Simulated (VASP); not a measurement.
# Sb5O (F-43m) in VASP: a series of runs, part 2 of 2

VASP 6.6.1.

### 3 Relaxation of cell and atoms, PBE

This run uses another cell than the first one, of 26.78 Å³/atom.

INCAR reads:

```
  PREC = Accurate
  ENCUT = 600
  EDIFF = 1E-6
  ISMEAR = 0
  SIGMA = 0.1
  LREAL = False
  LASPH = True
  NELM = 100
  ALGO = Normal
  ISIF = 3
  LWAVE = False
  LCHARG = False
  GGA = PE
  IBRION = 2
  NSW = 100
  EDIFFG = -0.01
```

KPOINTS reads:

```
regular mesh
0
Gamma
  8 8 8
```

POSCAR reads:

```
Sb5O
1.0
    0.0000000000      4.3148117305      4.3148117305
    4.3148117305      0.0000000000      4.3148117305
    4.3148117305      4.3148117305      0.0000000000
Sb O
5 1
Direct
    0.7500000000      0.7500000000      0.7500000000
    0.3724194650      0.3724194650      0.8827416049
    0.3724194650      0.8827416049      0.3724194650
    0.8827416049      0.3724194650      0.3724194650
    0.3724194650      0.3724194650      0.3724194650
    0.0000000000      0.0000000000      0.0000000000
```

Potentials or basis: VASP PAW PBE potentials, release 64 (Sb, O).

Started as:

```
$ cat potpaw_PBE.64/Sb/POTCAR potpaw_PBE.64/O/POTCAR > POTCAR
$ mpirun -np 1 vasp_std > vasp.out
```

OUTCAR:

```text
PREC = Accurate
   ENCUT = 600
   EDIFF = 1E-6
   ISMEAR = 0
   LREAL = False
   LASPH = True
   NELM = 100
   ISIF = 3
   GGA = PE
   IBRION = 2
   NSW = 100
   EDIFFG = -0.01

 ion  position               nearest neighbor table
   1  0.750  0.750  0.750-   2 3.58   2 3.58   3 3.58   4 3.58   3 3.58   4 3.58   5 3.58   5 3.58
                             5 3.58   2 3.58   3 3.58   4 3.58
   2  0.372  0.372  0.883-   3 2.99   4 2.99   5 2.99   3 3.11   4 3.11   5 3.11   1 3.58   1 3.58
                             1 3.58
   3  0.372  0.883  0.372-   2 2.99   4 2.99   5 2.99   4 3.11   2 3.11   5 3.11   1 3.58   1 3.58
                             1 3.58
   4  0.883  0.372  0.372-   2 2.99   3 2.99   5 2.99   3 3.11   2 3.11   5 3.11   1 3.58   1 3.58
                             1 3.58
   5  0.372  0.372  0.372-   2 2.99   3 2.99   4 2.99   4 3.11   3 3.11   2 3.11   1 3.58   1 3.58
                             1 3.58
   6  0.000  0.000  0.000-

  LATTYP: Found a face centered cubic cell.
 ALAT       =     8.6296234610

  Lattice vectors:

 A1 = (   0.0000000000,   4.3148117305,   4.3148117305)
 A2 = (   4.3148117305,   0.0000000000,   4.3148117305)
 A3 = (   4.3148117305,   4.3148117305,   0.0000000000)

Analysis of symmetry for initial positions (statically):
=====================================================================
 Subroutine PRICEL returns:
 Original cell was already a primitive cell.

 Routine SETGRP: Setting up the symmetry group for a
 face centered cubic supercell.

 Subroutine GETGRP returns: Found 24 space group operations
 (whereof 24 operations were pure point group operations)
 out of a pool of 48 trial point group operations.

The static configuration has the point symmetry T_d .

Analysis of symmetry for dynamics (positions and initial velocities):
=====================================================================
 Subroutine PRICEL returns:
 Original cell was already a primitive cell.

 Routine SETGRP: Setting up the symmetry group for a
 face centered cubic supercell.

 Subroutine GETGRP returns: Found 24 space group operations
 (whereof 24 operations were pure point group operations)
 out of a pool of 48 trial point group operations.

The dynamic configuration has the point symmetry T_d .

 Subroutine INISYM returns: Found 24 space group operations
 (whereof 24 operations are pure point group operations),
 and found     1 'primitive' translations

----------------------------------------------------------------------------------------

                                     Primitive cell

  volume of cell :     160.6629

  direct lattice vectors                    reciprocal lattice vectors
     0.000000000  4.314811730  4.314811730    -0.115879911  0.115879911  0.115879911
     4.314811730  0.000000000  4.314811730     0.115879911 -0.115879911  0.115879911
     4.314811730  4.314811730  0.000000000     0.115879911  0.115879911 -0.115879911

  length of vectors
     6.102065268  6.102065268  6.102065268     0.200709894  0.200709894  0.200709894

  position of ions in fractional coordinates (direct lattice)
     0.750000000  0.750000000  0.750000000
     0.372419465  0.372419465  0.882741605
[... 66 lines left out ...]
 [... further k-points ...]
   k-points           NKPTS =     29   k-points in BZ     NKDIM =     29   number of bands    NBANDS=     19
   number of dos      NEDOS =    301   number of ions     NIONS =      6
   total plane-waves  NPLWV = 125000
   dimension x,y,z NGX =    50 NGY =   50 NGZ =   50
   dimension x,y,z NGXF=   100 NGYF=  100 NGZF=  100
   ions per type =               5   1
   NGX,Y,Z   is equivalent  to a cutoff of  13.62, 13.62, 13.62 a.u.
   NGXF,Y,Z  is equivalent  to a cutoff of  27.24, 27.24, 27.24 a.u.
 SYSTEM =  unknown system
   PREC   = accura    normal or accurate (medium, high low for compatibility)
   ISTART =      0    job   : 0-new  1-cont  2-samecut
   ICHARG =      2    charge: 1-file 2-atom 10-const
   ISPIN  =      1    spin polarized calculation?
   LNONCOLLINEAR =      F non collinear calculations
   LSORBIT =      F    spin-orbit coupling
   LASPH  =      T    aspherical Exc in radial PAW
   ENCUT  =  600.0 eV  44.10 Ry    6.64 a.u.  12.19 12.19 12.19*2*pi/ulx,y,z
   NELM   =    100;   NELMIN=  2; NELMDL= -5     # of ELM steps
   EDIFF  = 0.1E-05   stopping-criterion for ELM
   LREAL  =      F    real-space projection
   EDIFFG = -.1E-01   stopping-criterion for IOM
   NSW    =    100    number of steps for IOM
   IBRION =      2    ionic relax: 0-MD 1-quasi-New 2-CG
   NFREE  =      1    steps in history (QN), initial steepest desc. (CG)
   ISIF   =      3    stress and relaxation
   ISYM   =      2    0-nonsym 1-usesym 2-fastsym
   POTIM  = 0.5000    time-step for ionic-motion
   TEBEG  =    0.0;   TEEND  =   0.0 temperature during run
   PSTRESS=    0.0 pullay stress
   NELECT =      31.0000    total number of electrons
   NUPDOWN=      -1.0000    fix difference up-down
   EMIN   =  10.00;   EMAX   =-10.00  energy-range for DOS
   EFERMI =   0.00;   METHOD = LEGACY
   ISMEAR =     0;   SIGMA  =   0.10  broadening in eV -4-tet -1-fermi 0-gaus
   EFERMI_NEDOS =   21; number of points for ismear=-14 and -15
   IALGO  =     38    algorithm
   IMIX   =      4    mixing-type and parameters
     AMIX     =   0.40;   BMIX     =  1.00
     AMIX_MAG =   1.60;   BMIX_MAG =  1.00
  volume/ion in A,a.u.               =      26.78       180.70
  Fermi-wavevector in a.u.,A,eV,Ry     =   0.945998  1.787677 12.176020  0.894912
  Thomas-Fermi vector in A             =   2.073953
   LORBIT       =      0    0 simple, 1 ext, 2 COOP (PROOUT), +10 PAW based schemes
   GGA     = PE    functional components
   LHFCALC =     F    Hartree Fock is set to
   AEXX    =    0.0000 exact exchange contribution
   IVDW    =     0    specifies the selected vdW correction
   LEPSILON=     F    determine dielectric tensor
   LRPA    =     F    only Hartree local field effects (RPA)
 conjugate gradient relaxation of ions
 non-spin polarized calculation
 Gauss-broadening in eV      SIGMA  =   0.10
  energy-cutoff  :      600.00
  volume of cell :      160.66
 maximum number of plane-waves:      5410
 NGX is ok and might be reduce to    50

--------------------------------------- Ionic step        1  -------------------------------------------

 number of electron      30.9999999 magnetization

 Free energy of the ion-electron system (eV)
  ---------------------------------------------------
  ext. energy  EPLUGINS =         0.00000000
  ---------------------------------------------------
  free energy    TOTEN  =       -21.72785901 eV

  energy without entropy =      -21.69158708  energy(sigma->0) =      -21.70972304

------------------------ aborting loop because EDIFF is reached ----------------------------------------

  FORCE on cell =-STRESS in cart. coord.  units (eV):
  Direction    XX          YY          ZZ          XY          YZ          ZX
  --------------------------------------------------------------------------------------
  -------------------------------------------------------------------------------------
  Total       -0.1379353     -0.1379353     -0.1379353      0.0000000     -0.0000000      0.0000000
  in kB       -1.3755308     -1.3755308     -1.3755308      0.0000000     -0.0000000      0.0000000
  external PRESSURE =      -1.3755308 kB  Pullay stress =       0.0000000 kB
[... 147 lines left out ...]
--------------------------------------- Ionic step        5  -------------------------------------------

 number of electron      30.9999998 magnetization

 Free energy of the ion-electron system (eV)
  ---------------------------------------------------
  ext. energy  EPLUGINS =         0.00000000
  ---------------------------------------------------
  free energy    TOTEN  =       -21.73025829 eV

  energy without entropy =      -21.69374924  energy(sigma->0) =      -21.71200377

 E-fermi :   6.3967     XC(G=0):  -9.6650

 val. band max:        6.3940514081   @ k =  -0.2500   0.5000   0.2500
 cond. band min:       6.4193932033   @ k =  -0.3750   0.3750   0.1250
 fundamental gap:      0.0253417952
 Fermi energy:         6.3967272610

 k-point     1 :       0.0000    0.0000    0.0000
  band No.  band energies     occupation
      1      -8.7808      2.00000
      2      -6.3180      2.00000
      3      -2.0501      2.00000
      4      -1.3514      2.00000
      5      -1.3514      2.00000
      6      -1.3514      2.00000
[... 505 lines left out ...]
      6      -1.2788      2.00000
[... 11 lines left out ...]
     18       7.1987      0.00000
     19       7.6000      0.00000

 [... further k-points ...]

------------------------ aborting loop because EDIFF is reached ----------------------------------------

  FORCE on cell =-STRESS in cart. coord.  units (eV):
  Direction    XX          YY          ZZ          XY          YZ          ZX
  --------------------------------------------------------------------------------------
  -------------------------------------------------------------------------------------
  Total       -0.0299867     -0.0299867     -0.0299867      0.0000000     -0.0000000      0.0000000
  in kB       -0.3002236     -0.3002236     -0.3002236      0.0000000     -0.0000000      0.0000000
  external PRESSURE =      -0.3002236 kB  Pullay stress =       0.0000000 kB
[... 21 lines left out ...]
  FREE ENERGIE OF THE ION-ELECTRON SYSTEM (eV)
  ---------------------------------------------------
  free  energy   TOTEN  =       -21.7302582871 eV

  energy  without entropy=      -21.6937492434  energy(sigma->0) =      -21.71200377

 reached required accuracy - stopping structural energy minimisation
```

Run time: 6.5 min. Hardware: 1 thread of Intel Xeon 8481C, shared host; peak memory 0.42 GiB.

What came out:

| Property | Result |
| --- | --- |
| Free energy | -21.7303 eV |
| Relaxed volume | 26.67 Å³/atom |
| Relaxed cell | a = 6.094 Å, b = 6.094 Å, c = 6.094 Å, α = 60.00°, β = 60.00°, γ = 60.00° |
| Space group after relaxing (to 0.1 Å) | F-43m (No. 216) |
| Energy gained by relaxing | 0.4 meV/atom |
| Ionic steps | 5 |
| Pressure after relaxing | 0.0 GPa |
| Largest force after relaxing | 0.003 eV/Å |
| Band gap on the k mesh | zero (an odd number of electrons rules out a gap without spin polarisation) |

Forces in eV/Å, atoms in the order of the input:
```
Sb   0.000  0.000  0.000
Sb   0.002  0.002 -0.002
Sb   0.002 -0.002  0.002
Sb  -0.002  0.002  0.002
Sb  -0.002 -0.002 -0.002
O    0.000  0.000  0.000
```

The path:
```tsv
step	energy change (eV)	largest force (eV/Å)	pressure (GPa)	volume (Å³)
1	0.0000	0.1020	-0.14	160.66
2	-0.0018	0.0542	-0.03	160.13
3	-0.0023	0.0210	0.07	159.76
4	-0.0023	0.0149	0.08	159.70
5	-0.0024	0.0035	-0.03	160.03
```

Final structure:
```
Sb O
1.0
     0.00000    4.30912    4.30912
     4.30912    0.00000    4.30912
     4.30912    4.30912    0.00000
Sb O
5 1
Direct
  0.75000 0.75000 0.75000
  0.37310 0.37310 0.88070
  0.37310 0.88070 0.37310
  0.88070 0.37310 0.37310
  0.37310 0.37310 0.37310
  0.00000 0.00000 0.00000
```

Caveat: the highest band is partly filled, so the run has too few bands; spin-orbit coupling is left out, which moves the levels of the heavy elements; an odd number of electrons without spin polarisation forces a metal; a magnetic or distorted state may lie lower.

The gap in the log of VASP goes by the Fermi energy; the results here count the filled bands.